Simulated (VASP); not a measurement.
Here is a VASP 6.6.1 calculation.

The input INCAR:

```
ALGO = Normal ; EDIFF = 1E-6
ENCUT = 500 ; GGA = PE
GGA_COMPAT = F ; ISIF = 2
ISMEAR = -1 ; LASPH = T
LCHARG = T ; LELF = T
LREAL = F ; LVHAR = T
LWAVE = F ; NBANDS = 15
NELM = 120 ; PREC = Accurate
SIGMA = 0.01
```

KPOINTS

```
k-points
0
Gamma
  6 6 6
```

File POSCAR:

```
KBr
1.0
    0.0000000000      3.2592401503      3.2592401503
    3.2592401503      0.0000000000      3.2592401503
    3.2592401503      3.2592401503      0.0000000000
K Br
1 1
Direct
    0.0000000000      0.0000000000      0.0000000000
    0.5000000000      0.5000000000      0.5000000000
```

Potentials or basis: VASP PAW PBE potentials, release 64 (K_sv, Br).

Command:

```sh
$ cat potpaw_PBE.64/K_sv/POTCAR potpaw_PBE.64/Br/POTCAR > POTCAR
$ mpirun -np 1 vasp_std > vasp.out
```

Q: Predict the band gap on the k mesh.

A: 4.54 eV.

Q: Predict the pressure.

A: 1.4 GPa.

Timing: the PBE single point behind this (2 atoms in its input) needed 26 s (wall time) on one MPI rank of AMD EPYC 7R13 (Zen 3). The host was shared with other jobs, which can slow a run.
